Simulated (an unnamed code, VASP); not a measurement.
One calculation of MgS, two programs

```
Mg S
1.0
     3.82522    0.00000    0.00000
    -1.91261    3.31274    0.00000
     0.00000    0.00000    6.12828
Mg S
2 2
Cartesian
  1.9126 1.1042 3.0444
  0.0000 2.2085 6.1085
  0.0000 2.2085 2.3178
  1.9126 1.1042 5.3820
```

Change from the starting cell: hydrostatic strain -5.0%.

Alike in both runs: task single point; functional r2SCAN; k mesh 12 × 12 × 4; no spin polarisation.

```csv
,VASP,unnamed code
version,VASP 6.6.1,unnamed code
potentials or method,"VASP PAW PBE potentials, release 64 (Mg, S)","plane waves, PAW"
plane-wave cutoff (eV),520,500
occupations,"gaussian, width 0.01 eV",fixed
valence electrons in the cell,16,32
```

The unnamed code gave:

* gap on the k mesh at the Fermi level (eV): 5.01
* pressure (GPa): 12.7
* traceless stress, the component that is largest in VASP (GPa): -0.54

What did VASP give for the same quantities?

gap on the k mesh at the Fermi level (eV): 5.00; pressure (GPa): 12.5; traceless stress, the component that is largest in VASP (GPa): -0.54.

VASP's potentials were made for PBE, not for r2SCAN. VASP's potentials hold 16 valence electrons a cell and the unnamed code's 32, so a difference there can come from the potentials and not from the codes.

Time and hardware:

|  | VASP | unnamed code |
| --- | --- | --- |
| wall time | not given | 2.9 s |
| run on | 1 core | 4 threads |
| processor | Intel Xeon Platinum 8488C (Sapphire Rapids) | Intel Xeon 6975P-C (Granite Rapids) |
| launch command | `mpirun -np 1 vasp_std > vasp.out` | `dft run input.yaml --threads 4 --pin off --max-ram 4608MiB --backend cpu --events-out ev --progress --plain --runs-dir out` |

Each run was timed once on a shared host, so it is rough. A run may also have computed things that aren't shown. The unnamed code was a development build.
